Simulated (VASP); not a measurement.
A run of VASP 6.6.1:

The input INCAR:

```
SYSTEM = CdH
  ALGO = Normal
  EDIFF = 1E-6
  EDIFFG = -0.025
  ENCUT = 600
  GGA = PE
  IBRION = 2
  ISIF = 3
  ISMEAR = 0
  LASPH = .TRUE.
  LCHARG = .FALSE.
  LREAL = .FALSE.
  LWAVE = .FALSE.
  NELM = 60
  NSW = 90
  PREC = Accurate
  SIGMA = 0.1
```

File KPOINTS:

```
k-points
0
G
  12 12 12
  0 0 0
```

POSCAR

```
CdH
1.0
    1.8613476966      1.0746495937      2.2958732197
   -1.8613476966      1.0746495937      2.2958732197
    0.0000000000     -2.1492991873      2.2958732197
Cd H
1 1
Direct
    0.0000000000      0.0000000000      0.0000000000
    0.5000000000      0.5000000000      0.5000000000
```

Potentials or basis: VASP PAW PBE potentials, release 64 (Cd, H).

Command:

```sh
$ cat potpaw_PBE.64/Cd/POTCAR potpaw_PBE.64/H/POTCAR > POTCAR
$ mpirun -np 1 vasp_std > vasp.out
```

Hardware: 1 thread of Oxide Virtual Turin-like Processor (shared host).

Task: Estimate the wall time of this run.

Result: It took 3.1 min on 1 thread of Oxide Virtual Turin-like Processor, with other jobs on the host, peak memory 0.18 GiB. Counts: scf iterations 33, k points 189, ion steps 5.
